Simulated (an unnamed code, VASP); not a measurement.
CdS: VASP beside the unnamed code

The input POSCAR:

```
CdS
1.0
    4.4085296226      0.0000000000      0.0000000000
   -2.2042648113      3.8178986465      0.0000000000
    0.0000000000      0.0000000000      5.7481182294
Cd S
2 2
Direct
    0.3333333333      0.6666666667      0.2500000000
    0.6666666667      0.3333333333      0.7500000000
    0.6666666667      0.3333333333      0.2500000000
    0.3333333333      0.6666666667      0.7500000000
```

The input INCAR.step1:

```
SYSTEM = CdS
  ALGO = Normal
  EDIFF = 1E-4
  ENCUT = 520
  GGA = PE
  ISMEAR = 0
  LASPH = .True.
  LCHARG = .False.
  LREAL = .False.
  LWAVE = .True.
  NBANDS = 26
  NELM = 60
  PREC = Accurate
  SIGMA = 0.01
```

File INCAR.step2:

```
SYSTEM = CdS
  ALGO = Normal
  EDIFF = 1E-6
  ENCUT = 520
  ISIF = 2
  ISMEAR = 0
  ISTART = 1
  LASPH = .True.
  LCHARG = .False.
  LMIXTAU = .True.
  LREAL = .False.
  LWAVE = .False.
  METAGGA = R2SCAN
  NBANDS = 26
  NELM = 60
  PREC = Accurate
  SIGMA = 0.01
```

KPOINTS

```
k-points
0
Gamma
  6 6 4
  0 0 0
```

Input for the unnamed code:

```yaml
crystal:
  lattice:
    - [4.4085296226, 0.0, 0.0]
    - [-2.2042648113, 3.8178986465, 0.0]
    - [0.0, 0.0, 5.7481182294]
  atoms:
    - { symbol: Cd, position: [0.3333333333, 0.6666666667, 0.25] }
    - { symbol: Cd, position: [0.6666666667, 0.3333333333, 0.75] }
    - { symbol: S, position: [0.6666666667, 0.3333333333, 0.25] }
    - { symbol: S, position: [0.3333333333, 0.6666666667, 0.75] }
kpoints:
  mp_grid: { grid: [6, 6, 4] }
hamiltonian:
  xc: r2scan
scf:
  occupations: { method: fixed }
  n_extra_bands: 5
output:
  forces: true
  stress: true
  eigenvalues: true
```

Alike in both runs: task single point; functional r2SCAN; k mesh 6 × 6 × 4; no spin polarisation.

|  | VASP | unnamed code |
| --- | --- | --- |
| version | VASP 6.6.1 | unnamed code |
| potentials or method | VASP PAW PBE potentials, release 64 (Cd, S) | plane waves, PAW |
| plane-wave cutoff (eV) | 520 | 500 |
| occupations | gaussian, width 0.01 eV | fixed |
| valence electrons in the cell | 36 | 52 |

The unnamed code gave:

```
gap on the k mesh at the Fermi level (eV)                     : 1.48
pressure (GPa)                                                : 0.0
traceless stress, the component that is largest in VASP (GPa) : -0.02
```

Task: Which values does VASP return?

Result: gap on the k mesh at the Fermi level (eV): 1.46; pressure (GPa): 0.4; traceless stress, the component that is largest in VASP (GPa): -0.06.

VASP's potentials were made for PBE, not for r2SCAN. VASP's potentials hold 36 valence electrons a cell and the unnamed code's 52, so a difference there can come from the potentials and not from the codes.

Time and hardware:

|  | VASP | unnamed code |
| --- | --- | --- |
| wall time | not given | 5.2 s |
| run on | 1 core | 2 threads |
| processor | Intel Xeon Platinum 8259CL (Skylake/Cascade Lake) | Arm Neoverse V1 |
| launch command | `mpirun -np 1 vasp_std > vasp.out` | `dft run input.yaml --threads 2 --pin off --max-ram 2764MiB --backend cpu --events-out ev --progress --plain --runs-dir out` |

Each time is that of a single run on a host shared with other jobs, which can slow it. A run may also have computed things that aren't shown. The unnamed code was a development build. These times show the scale of the cost.
